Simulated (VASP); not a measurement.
# Al2 in VASP: single point with PBE

Aim: the single point of Al2 with PBE.

Everything below comes from runs of VASP 6.6.1. Logs are shortened: lines on timing, memory, paths and dates and some standing lists are left out, and cuts for length are marked.

## Step 1: The cell of the first run

The cell holds a cluster in a box, 2 atoms: a = 8.045 Å, b = 8.272 Å, c = 5.215 Å, α = 89.25°, β = 90.23°, γ = 89.54°.

## Step 2: Single point, PBE, collinear spin

Contents of INCAR:

```
SYSTEM = Al
  ALGO = Normal
  EDIFF = 1E-6
  ENCUT = 400
  GGA = PE
  GGA_COMPAT = .FALSE.
  ISIF = 2
  ISMEAR = -1
  ISPIN = 2
  LASPH = .TRUE.
  LCHARG = .TRUE.
  LELF = .TRUE.
  LORBIT = 11
  LREAL = .FALSE.
  LVHAR = .TRUE.
  LWAVE = .FALSE.
  MAGMOM = 0.5 0.5
  NBANDS = 14
  NELM = 200
  PREC = Accurate
  SIGMA = 0.1
```

Contents of KPOINTS:

```
k-points
0
G
  1 1 10
  0 0 0
```

Contents of POSCAR:

```
Al
1.0
    8.0450682500      0.0321531500     -0.0159251100
    0.0333589000      8.2721973100      0.0542440300
   -0.0103513200      0.0339842100      5.2149014700
Al
2
Direct
    0.4950211000      0.4946748800      0.0087908500
    0.5017525600      0.5059348700      0.5053725000
```

Potentials or basis: VASP PAW PBE potentials, release 64 (Al).

On the command line:

```bash
$ cat potpaw_PBE.64/Al/POTCAR > POTCAR
$ mpirun -np 1 vasp_std > vasp.out
```

OUTCAR:

```text
SYSTEM = Al
   EDIFF = 1E-6
   ENCUT = 400
   GGA = PE
   ISIF = 2
   ISMEAR = -1
   ISPIN = 2
   LASPH = .TRUE.
   LORBIT = 11
   LREAL = .FALSE.
   NELM = 200
   PREC = Accurate

 ion  position               nearest neighbor table
   1  0.495  0.495  0.009-   2 2.59   2 2.63
   2  0.502  0.506  0.505-   1 2.59   1 2.63

  LATTYP: Found a triclinic cell.
 ALAT       =     5.2150224753
 B/A-ratio  =     1.8417477342
 C/A-ratio  =     1.5862716714
 COS(alpha) =     0.0003796885
 COS(beta)  =     0.0130654460
 COS(gamma) =     0.5462612971

  Lattice vectors:

 A1 = (   0.0103513200,  -0.0339842100,  -5.2149014700)
 A2 = (   8.0554195700,  -0.0018310600,  -5.2308265800)
 A3 = (  -0.0333589000,  -8.2721973100,  -0.0542440300)

Analysis of symmetry for initial positions (statically):
=====================================================================
 Subroutine PRICEL returns:
 Original cell was already a primitive cell.

 Routine SETGRP: Setting up the symmetry group for a
 triclinic supercell.

 Subroutine GETGRP returns: Found  2 space group operations
 (whereof  1 operations were pure point group operations)
 out of a pool of  2 trial point group operations.

The static configuration has the point symmetry C_1 .
 The point group associated with its full space group is S_2 .

Analysis of symmetry for dynamics (positions and initial velocities):
=====================================================================
 Subroutine PRICEL returns:
 Original cell was already a primitive cell.

 Routine SETGRP: Setting up the symmetry group for a
 triclinic supercell.

 Subroutine GETGRP returns: Found  2 space group operations
 (whereof  1 operations were pure point group operations)
 out of a pool of  2 trial point group operations.

The dynamic configuration has the point symmetry C_1 .
 The point group associated with its full space group is S_2 .

Analysis of structural, dynamic, and magnetic symmetry:
=====================================================================
 Subroutine PRICEL returns:
 Original cell was already a primitive cell.

 Routine SETGRP: Setting up the symmetry group for a
 triclinic supercell.

 Subroutine GETGRP returns: Found  2 space group operations
 (whereof  1 operations were pure point group operations)
 out of a pool of  2 trial point group operations.

The overall configuration has the point symmetry C_1 .
 The point group associated with its full space group is S_2 .

 Subroutine INISYM returns: Found  2 space group operations
 (whereof  1 operations are pure point group operations),
 and found     1 'primitive' translations

----------------------------------------------------------------------------------------

                                     Primitive cell

  volume of cell :     347.0319

  direct lattice vectors                    reciprocal lattice vectors
     8.045068250  0.032153150 -0.015925110     0.124302258 -0.000502907  0.000250011
     0.033358900  8.272197310  0.054244030    -0.000484730  0.120893992 -0.000788798
    -0.010351320  0.033984210  5.214901470     0.000384633 -0.001259043  0.191767146

  length of vectors
     8.045148263  8.272442418  5.215022475     0.124303527  0.120897537  0.191771664

  position of ions in fractional coordinates (direct lattice)
     0.495021100  0.494674880  0.008790850
     0.501752560  0.505934870  0.505372500

  ion indices of the primitive-cell ions
   primitive index   ion index
                 1           1
                 2           2

----------------------------------------------------------------------------------------

 KPOINTS: k-points

Automatic generation of k-mesh.
 Grid dimensions read from file:
 generate k-points for:    1    1   10

 Generating k-lattice:

  Cartesian coordinates                     Fractional coordinates (reciprocal lattice)
     0.124302258 -0.000502907  0.000250011     1.000000000 -0.000000000  0.000000000
    -0.000484730  0.120893992 -0.000788798     0.000000000  1.000000000 -0.000000000
     0.000038463 -0.000125904  0.019176715     0.000000000  0.000000000  0.100000000

  Length of vectors
     0.124303527  0.120897537  0.019177166

[... 26 lines left out ...]
   ISTART =      0    job   : 0-new  1-cont  2-samecut
   ICHARG =      2    charge: 1-file 2-atom 10-const
   ISPIN  =      2    spin polarized calculation?
   LNONCOLLINEAR =      F non collinear calculations
   LSORBIT =      F    spin-orbit coupling
   LASPH  =      T    aspherical Exc in radial PAW
   ENCUT  =  400.0 eV  29.40 Ry    5.42 a.u.  13.12 13.49  8.50*2*pi/ulx,y,z
   NELM   =    200;   NELMIN=  2; NELMDL= -5     # of ELM steps
   EDIFF  = 0.1E-05   stopping-criterion for ELM
   LREAL  =      F    real-space projection
   EDIFFG = 0.1E-04   stopping-criterion for IOM
   NSW    =      0    number of steps for IOM
   IBRION =     -1    ionic relax: 0-MD 1-quasi-New 2-CG
   NFREE  =      0    steps in history (QN), initial steepest desc. (CG)
   ISIF   =      2    stress and relaxation
   ISYM   =      2    0-nonsym 1-usesym 2-fastsym
   POTIM  = 0.5000    time-step for ionic-motion
   TEBEG  =    0.0;   TEEND  =   0.0 temperature during run
   PSTRESS=    0.0 pullay stress
   NELECT =       6.0000    total number of electrons
   NUPDOWN=      -1.0000    fix difference up-down
   EMIN   =  10.00;   EMAX   =-10.00  energy-range for DOS
   EFERMI =   0.00;   METHOD = LEGACY
   ISMEAR =    -1;   SIGMA  =   0.10  broadening in eV -4-tet -1-fermi 0-gaus
   EFERMI_NEDOS =   21; number of points for ismear=-14 and -15
   IALGO  =     38    algorithm
   IMIX   =      4    mixing-type and parameters
     AMIX     =   0.40;   BMIX     =  1.00
     AMIX_MAG =   1.60;   BMIX_MAG =  1.00
  volume/ion in A,a.u.               =     173.52      1170.94
  Fermi-wavevector in a.u.,A,eV,Ry     =   0.423320  0.799959  2.438161  0.179200
  Thomas-Fermi vector in A             =   1.387357
   LORBIT       =     11    0 simple, 1 ext, 2 COOP (PROOUT), +10 PAW based schemes
   GGA     = PE    functional components
   LHFCALC =     F    Hartree Fock is set to
   AEXX    =    0.0000 exact exchange contribution
   IVDW    =     0    specifies the selected vdW correction
   LEPSILON=     F    determine dielectric tensor
   LRPA    =     F    only Hartree local field effects (RPA)
 spin polarized calculation
  energy-cutoff  :      400.00
  volume of cell :      347.03
 maximum number of plane-waves:      6329
 NGX is ok and might be reduce to    54

 number of electron       6.0000000 magnetization       1.5116324

 Free energy of the ion-electron system (eV)
  ---------------------------------------------------
  ext. energy  EPLUGINS =         0.00000000
  ---------------------------------------------------
  free energy    TOTEN  =        -3.54918355 eV

  energy without entropy =       -3.45177442  energy(sigma->0) =       -3.50047899

 E-fermi :  -2.5362     XC(G=0):  -2.6939

 val. band max:       -2.5990757207   @ k =  -0.0000   0.0000   0.1000
 cond. band min:      -2.4865702262   @ k =  -0.0000   0.0000   0.4000
 fundamental gap:      0.1125054946
 Fermi energy:        -2.5362051904

 spin component 1

 k-point     1 :       0.0000    0.0000    0.0000
  band No.  band energies     occupation
      1      -9.0067      1.00000
      2      -4.1362      1.00000
      3      -3.4122      0.99984
      4      -3.3106      0.99957
      5      -3.2238      0.99897
      6      -0.0658      0.00000
      7       0.9696      0.00000
      8       1.2054      0.00000
      9       1.2497      0.00000
     10       1.9672      0.00000
     11       2.6733      0.00000
     12       2.6829      0.00000
     13       2.7122      0.00000
     14       2.8244      0.00000
[... 70 lines left out ...]
  band No.  band energies     occupation
      1      -7.7082      1.00000
      2      -7.6257      1.00000
      3      -2.0541      0.00799
      4      -2.0373      0.00676
      5      -1.9932      0.00436
      6      -1.9773      0.00372
      7       1.1263      0.00000
      8       1.1591      0.00000
      9       2.3683      0.00000
     10       2.3873      0.00000
     11       2.4640      0.00000
     12       2.5273      0.00000
     13       3.2938      0.00000
     14       3.3242      0.00000
 Fermi energy:        -2.5362051904

 spin component 2

 k-point     1 :       0.0000    0.0000    0.0000
  band No.  band energies     occupation
      1      -8.4317      1.00000
      2      -3.8154      1.00000
      3      -2.6414      0.74109
      4      -2.4454      0.28737
      5      -2.3138      0.09763
      6       0.3158      0.00000
      7       1.5002      0.00000
      8       2.1338      0.00000
      9       2.2215      0.00000
     10       2.6515      0.00000
     11       3.1272      0.00000
     12       3.2481      0.00000
     13       3.3087      0.00000
     14       3.3534      0.00000
[... 71 lines left out ...]
      1      -7.1340      1.00000
      2      -7.0657      1.00000
      3      -1.2174      0.00000
      4      -1.1756      0.00000
      5      -1.1745      0.00000
      6      -1.1320      0.00000
      7       1.5306      0.00000
      8       1.5532      0.00000
      9       2.8905      0.00000
     10       2.8966      0.00000
     11       3.0199      0.00000
     12       3.0934      0.00000
     13       3.9610      0.00000
     14       3.9739      0.00000

------------------------ aborting loop because EDIFF is reached ----------------------------------------

  FORCE on cell =-STRESS in cart. coord.  units (eV):
  Direction    XX          YY          ZZ          XY          YZ          ZX
  --------------------------------------------------------------------------------------
  -------------------------------------------------------------------------------------
  Total        0.1850079      0.1704163     -1.9537602      0.0028864     -0.0023803      0.0106670
  in kB        0.8541445      0.7867781     -9.0201224      0.0133259     -0.0109895      0.0492474
  external PRESSURE =      -2.4597332 kB  Pullay stress =       0.0000000 kB

 VOLUME and BASIS-vectors are now :
 -----------------------------------------------------------------------------
  energy-cutoff  :      400.00
  volume of cell :      347.03
      direct lattice vectors                 reciprocal lattice vectors
     8.045068250  0.032153150 -0.015925110     0.124302258 -0.000502907  0.000250011
     0.033358900  8.272197310  0.054244030    -0.000484730  0.120893992 -0.000788798
    -0.010351320  0.033984210  5.214901470     0.000384633 -0.001259043  0.191767146

 POSITION                                       TOTAL-FORCE (eV/Angst)
 -----------------------------------------------------------------------------------
      3.99889      4.10826      0.06479        -0.028851     -0.055017     -0.120103
      4.04828      4.21850      2.65492         0.028851      0.055017      0.120103
 -----------------------------------------------------------------------------------
    total drift:                               -0.000012     -0.000003     -0.000000

  FREE ENERGIE OF THE ION-ELECTRON SYSTEM (eV)
  ---------------------------------------------------
  free  energy   TOTEN  =        -3.5491835525 eV

  energy  without entropy=       -3.4517744215  energy(sigma->0) =       -3.50047899

 total charge

# of ion       s       p       d       tot
------------------------------------------
    1        0.512   0.261   0.000   0.773
    2        0.512   0.261   0.000   0.773
--------------------------------------------------
tot          1.025   0.522   0.000   1.546

 magnetization (x)

# of ion       s       p       d       tot
------------------------------------------
    1        0.030   0.093   0.000   0.123
    2        0.030   0.093   0.000   0.123
--------------------------------------------------
tot          0.059   0.187   0.000   0.246
```

Wall time 86 s (1 thread of Intel Xeon 8481C, shared host); peak memory 0.37 GiB.

What came out:

| Property | Result |
| --- | --- |
| Free energy | -3.5492 eV |
| Largest force | 0.135 eV/Å |
| Net moment | 1.51 μB per cell |
| Site moments | Al +0.12 μB |
| Valence electrons inside the program's atomic spheres | Al 0.77 |

Forces in eV/Å, atoms in the order of the input:
```
Al  -0.029 -0.055 -0.120
Al   0.029  0.055  0.120
```
